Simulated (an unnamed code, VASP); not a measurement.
BP in VASP and in the unnamed code

File INCAR:

```
PREC = Accurate
ENCUT = 420
EDIFF = 1E-6
ISMEAR = 0
SIGMA = 0.04
LREAL = False
LASPH = True
NELM = 120
ALGO = Normal
ISIF = 2
LWAVE = False
LCHARG = True
LDIPOL = True
IDIPOL = 3
DIPOL = 0.5 0.5 0.330
LELF = True
LVHAR = True
LVACPOTAV = True
NBANDS = 11
GGA_COMPAT = False
NELMDL = -8
```

KPOINTS

```
Automatic mesh
0
Gamma
  12 12 1
```

File POSCAR:

```
BP
1.0
    3.1990760205      0.0000000000      0.0000000000
   -1.5995380103      2.7704811023      0.0000000000
    0.0000000000      0.0000000000     22.5800000000
B P
1 1
Direct
    0.3333333333      0.6666666667      0.3300910764
    0.6666666667      0.3333333333      0.3304228487
```

Input for the unnamed code:

```yaml
crystal:
  lattice:
    - [3.1990760205, 0.0, 0.0]
    - [-1.5995380103, 2.7704811023, 0.0]
    - [0.0, 0.0, 22.58]
  atoms:
    - { symbol: B, position: [0.3333333333, 0.6666666667, 0.3300910764] }
    - { symbol: P, position: [0.6666666667, 0.3333333333, 0.3304228487] }
basis:
  ecutwfc: 420
kpoints:
  mp_grid: { grid: [12, 12, 1] }
hamiltonian:
  xc: lda
  pseudopotentials: { kind: paw, paw: { folder: soft_1 } }
scf:
  occupations: { method: gaussian, width: 0.04 }
  n_extra_bands: 6
  max_iter: 160
output:
  forces: true
  eigenvalues: true
  write_density: true
  write_potential: true
  elf: true
  volumetric_format: npy
efield:
  axis: 3
  dipole_correction: true
```

Alike in both runs: task single point; functional LDA; k mesh 12 × 12 × 1; occupations gaussian, width 0.04 eV; no spin polarisation.

|  | VASP | unnamed code |
| --- | --- | --- |
| version | VASP 6.6.1 | unnamed code |
| potentials or method | VASP PAW LDA potentials, release 64 (B, P), cutoff 420 eV | scalar-relativistic, plane waves, PAW |
| valence electrons in the cell | 8 | 8 |

|  | VASP | unnamed code | unnamed code less VASP |
| --- | --- | --- | --- |
| gap on the k mesh at the Fermi level (eV) | 0.84 | 0.82 | -0.011 |
| least direct gap on the mesh (eV) | 0.84 | 0.82 | -0.011 |
| rms of the force components (eV/Å) | 0.013 | 0.013 | 0.0000 |

LDA's correlation is that of Perdew and Zunger in VASP and of Perdew and Wang (1992) in the unnamed code. Atom by atom the forces differ by 0.000 eV/Å (rms over components). The unnamed code's warnings: xc potential rough in thin density.

How long it took:

|  | VASP | unnamed code |
| --- | --- | --- |
| wall time | not given | 3.9 s |
| run on | 1 core | 2 threads |
| processor | Intel Xeon 6975P-C (Granite Rapids) | Intel Xeon Platinum 8375C (Ice Lake) |
| launch command | `mpirun -np 1 vasp_std > vasp.out` | `dft run input.yaml --threads 2 --pin off --max-ram 5120MiB --backend cpu --events-out ev --progress --plain --runs-dir out` |

Each run was timed once on a host shared with other jobs, which can slow it. A time includes anything else that the run computed. The unnamed code was a development build.
